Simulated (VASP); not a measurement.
## Ga15CuHN16 (a cell with a defect): single point with PBE

Ga15CuHN16 (a cell with a defect):

```
Ga N Cu H
1.0
     6.43724    0.00000    0.00000
    -3.21862    5.57482    0.00000
     0.00000    0.00000   10.48707
Ga N Cu H
15 16 1 1
Cartesian
  1.6864 0.9690 2.5509
  -0.0696 1.9139 5.2720
  1.6238 0.9306 7.8559
  -0.0041 1.8774 10.4832
  0.0244 3.7303 2.6131
  -1.6122 4.5384 5.2843
  0.0227 3.7204 7.8663
  -1.6131 4.6613 10.4783
  4.8562 0.9490 2.6468
  4.8183 0.9304 7.8559
  3.2225 1.8794 10.4458
  3.2387 3.7332 2.6239
  1.6082 4.6878 5.2206
  3.2119 3.6933 7.8598
  1.6072 4.6701 10.4912
  1.3144 0.7443 4.4602
  0.0318 1.8838 1.9546
  1.5982 0.9404 9.8542
  0.0048 1.8616 7.2377
  0.0092 3.7317 4.5896
  -1.5762 4.6607 1.9499
  0.0035 3.7351 9.8366
  -1.6056 4.6373 7.2528
  4.8398 0.9296 4.5687
  3.2694 1.8880 1.9356
  4.8416 0.9404 9.8491
  3.2140 1.8459 7.3630
  3.1745 3.8109 4.5295
  1.6201 4.6643 1.9590
  3.2141 3.7483 9.8548
  1.6181 4.6519 7.2198
  3.4170 2.0584 5.4025
  0.4502 0.2285 4.1437
```

| Item | Value |
| --- | --- |
| Program | VASP 6.6.1 |
| Task | single point |
| Functional | PBE |
| Potentials or basis | VASP PAW PBE potentials, release 64 (Ga_d, N, Cu, H) |
| Cutoff | 520 eV |
| k mesh | 2 × 2 × 2, shifted |
| Occupations | fermi-dirac, width 0.01 eV |
| Spin | no spin polarisation |

| Quantity | Value |
| --- | --- |
| Largest force | 0.396 eV/Å |

Forces in eV/Å, atoms in the order of the input:
```
Ga  -0.079 -0.019 -0.022
Ga  -0.030 -0.016  0.066
Ga  -0.010  0.046  0.047
Ga   0.058 -0.023  0.051
Ga  -0.061  0.051  0.034
Ga  -0.025 -0.038  0.084
Ga  -0.056  0.043  0.056
Ga   0.059 -0.022  0.070
Ga  -0.049  0.018  0.085
Ga  -0.056  0.031  0.072
Ga   0.051 -0.031  0.034
Ga  -0.022  0.049  0.032
Ga   0.043  0.007  0.078
Ga  -0.051  0.021  0.031
Ga   0.050 -0.032  0.058
N   -0.347 -0.038 -0.187
N    0.024 -0.006 -0.031
N    0.000 -0.008 -0.064
N    0.007  0.009 -0.067
N    0.006 -0.018 -0.007
N    0.036  0.003 -0.075
N    0.001 -0.011 -0.075
N    0.027 -0.019 -0.190
N    0.095 -0.045 -0.082
N   -0.039 -0.007 -0.029
N    0.002  0.008 -0.046
N   -0.042 -0.004  0.072
N    0.166 -0.099  0.130
N   -0.023 -0.012 -0.051
N    0.006 -0.006 -0.084
N   -0.003 -0.020 -0.066
Cu   0.034 -0.003  0.033
H    0.230  0.191  0.044
```

Levels at points of the mesh, in eV from the Fermi level:
| k point | band 140 | band 141 | band 142 | band 143 | band 144 | band 145 | band 146 | band 147 | band 148 | band 149 |
| --- | --- | --- | --- | --- | --- | --- | --- | --- | --- | --- |
| (0.25, 0.25, 0.25) | -1.66 | -1.56 | -1.44 | -0.65 | -0.51 | 1.81 | 2.53 | 2.70 | 2.78 | 2.90 |

Run time: 120 min on 1 thread of Intel(R) Xeon(R) Platinum 8259CL CPU @ 2.50GHz (Skylake/Cascade Lake), with other jobs on the host, peak memory 0.76 GiB.

Caveat: the k points lie up to 0.56 Å⁻¹ apart; the cell carries a net charge on a neutralising background, which shifts energy and pressure; the cell is charged against a uniform background, so pressure and absolute levels hang on convention.
